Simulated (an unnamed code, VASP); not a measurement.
# One calculation of Ge3Pt, two programs

The input INCAR:

```
SYSTEM = Ge3Pt
PREC = Accurate ; ENCUT = 600
EDIFF = 1E-6 ; ISMEAR = 0
SIGMA = 0.1 ; LREAL = .FALSE.
LASPH = .TRUE. ; NELM = 60
ALGO = Normal ; ISIF = 3
LWAVE = .FALSE. ; LCHARG = .FALSE.
GGA = PE ; IBRION = 2
NSW = 90 ; EDIFFG = -0.04
```

Contents of KPOINTS:

```
Automatic mesh
0
G
  4 4 4
  0 0 0
```

The input POSCAR:

```
Ge3Pt
1.0
    4.0591999689      0.0000000000      0.0000000000
    0.0000000000      4.0591999689      0.0000000000
    0.0000000000      0.0000000000      4.0591999689
Ge Pt
3 1
Direct
    0.0000000000      0.5000000000      0.5000000000
    0.5000000000      0.0000000000      0.5000000000
    0.5000000000      0.5000000000      0.0000000000
    0.0000000000      0.0000000000      0.0000000000
```

Input for the unnamed code:

```yaml
crystal:
  lattice:
    - [4.0591999689, 0.0, 0.0]
    - [0.0, 4.0591999689, 0.0]
    - [0.0, 0.0, 4.0591999689]
  atoms:
    - { symbol: Ge, position: [0.0, 0.5, 0.5] }
    - { symbol: Ge, position: [0.5, 0.0, 0.5] }
    - { symbol: Ge, position: [0.5, 0.5, 0.0] }
    - { symbol: Pt, position: [0.0, 0.0, 0.0] }
basis:
  ecutwfc: 420
kpoints:
  mp_grid: { grid: [4, 4, 4] }
hamiltonian:
  xc: pbe
scf:
  occupations: { method: gaussian, width: 0.1 }
  lower_state_search: "off"
output:
  forces: true
  stress: true
  eigenvalues: true
relax:
  adjacent_minimum: "off"
  f_tol: 0.04
  max_steps: 70
  cell: { stress_tol: 0.4 }
```

Alike in both runs: task relaxation of cell and atoms; functional PBE; k mesh 4 × 4 × 4; occupations gaussian, width 0.1 eV; no spin polarisation.

|  | VASP | unnamed code |
| --- | --- | --- |
| version | VASP 6.6.1 | unnamed code |
| potentials or method | VASP PAW PBE potentials, release 64 (Ge_d, Pt) | scalar-relativistic, plane waves, PAW |
| plane-wave cutoff (eV) | 600 | 420 |
| valence electrons in the cell | 52 | 60 |

VASP gave:

* gap on the k mesh at the Fermi level, each at its own relaxed structure (eV): none
* relaxed volume (Å³/atom): 17.86
* relaxed length of the cell vector where the two differ most in proportion (Å): 4.149

Question: Estimate the unnamed code's values.

Answer: gap on the k mesh at the Fermi level, each at its own relaxed structure (eV): none; relaxed volume (Å³/atom): 17.82; relaxed length of the cell vector where the two differ most in proportion (Å): 4.146.

A gap of «none» marks a metal or a gap that the smearing closes. VASP's potentials hold 52 valence electrons a cell and the unnamed code's 60, so a difference there can come from the potentials and not from the codes.

The k mesh is coarse, so the values compare programs but aren't converged. Neither program's run includes spin-orbit coupling.

How long it took:

- unnamed code: 8.5 s of wall time on 1 thread of an Intel Xeon Platinum 8375C (Ice Lake), started by `dft run input.yaml --threads 1 --pin off --max-ram 2560MiB --backend cpu --events-out ev --progress --plain --runs-dir out`.

Each time is that of a single run on a host shared with other jobs, which can slow it. The unnamed code's time covers its whole relaxation, of 5 steps. The unnamed code was a development build.
